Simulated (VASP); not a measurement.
**MgS: single point with PBEsol**

Crystal: MgS.

```
Mg S
1.0
     4.00484    0.00000    0.00000
     0.00000    5.66370    0.00000
     0.00000    0.00000    3.98633
Mg S
2 2
Direct
  0.00000 0.00000 0.00000
  0.50000 0.50000 0.50000
  0.00000 0.25000 0.50000
  0.50000 0.75000 0.00000
```

```json
{"Program": "VASP 6.6.1", "Task": "single point", "Functional": "PBEsol", "Potentials or basis": "VASP PAW PBE potentials, release 64 (Mg, S)", "Cutoff": "600 eV", "k mesh": "4 × 4 × 4", "Occupations": "gaussian, width 0.1 eV", "Spin": "no spin polarisation"}
```

The pressure is -0.1 GPa and the largest force is 0.028 eV/Å. The band gap on the k mesh is 3.30 eV.

Forces on the atoms (eV/Å):
```
Mg   0.000 -0.028  0.000
Mg   0.000 -0.028  0.000
S    0.000  0.028  0.000
S    0.000  0.028  0.000
```

Stress tensor (GPa, compression positive):
```
-0.31  0.00  0.00
 0.00 -0.26  0.00
 0.00  0.00  0.18
```

Levels at points of the mesh, in eV from the valence-band top:
```csv
k point,band 4,band 5,band 6,band 7,band 8,band 9,band 10,band 11,band 12,band 13
"(0.00, 0.00, 0.00)",-1.07,-1.04,-0.01,-0.01,0.00,3.30,3.70,5.55,7.84,7.87
"(0.50, 0.00, 0.00)",-2.48,-1.45,-1.45,-0.35,-0.35,6.28,6.28,6.70,6.70,7.87
"(0.00, 0.50, 0.00)",-1.80,-0.60,-0.60,-0.57,-0.57,5.01,5.01,6.44,6.44,8.27
"(0.50, 0.50, 0.00)",-3.21,-0.34,-0.34,-0.33,-0.33,5.01,5.01,7.52,7.52,7.57
"(0.00, 0.00, 0.50)",-2.49,-1.44,-1.44,-0.36,-0.36,6.26,6.26,6.68,6.68,7.87
"(0.50, 0.00, 0.50)",-2.87,-1.07,-1.07,-1.07,-1.07,3.69,3.69,5.53,5.53,11.06
"(0.00, 0.50, 0.50)",-3.21,-0.35,-0.35,-0.34,-0.34,4.99,4.99,7.52,7.52,7.53
"(0.50, 0.50, 0.50)",-2.34,-1.89,-1.89,-1.38,-1.38,5.36,5.36,7.89,7.89,8.05
```

Wall time 31 s on 1 thread of Intel Xeon 8481C, on a shared host, peak memory 0.23 GiB.

Caveat: the PAW data sets were made with another functional, which shifts forces and pressure a little. A k mesh can miss the band edges.
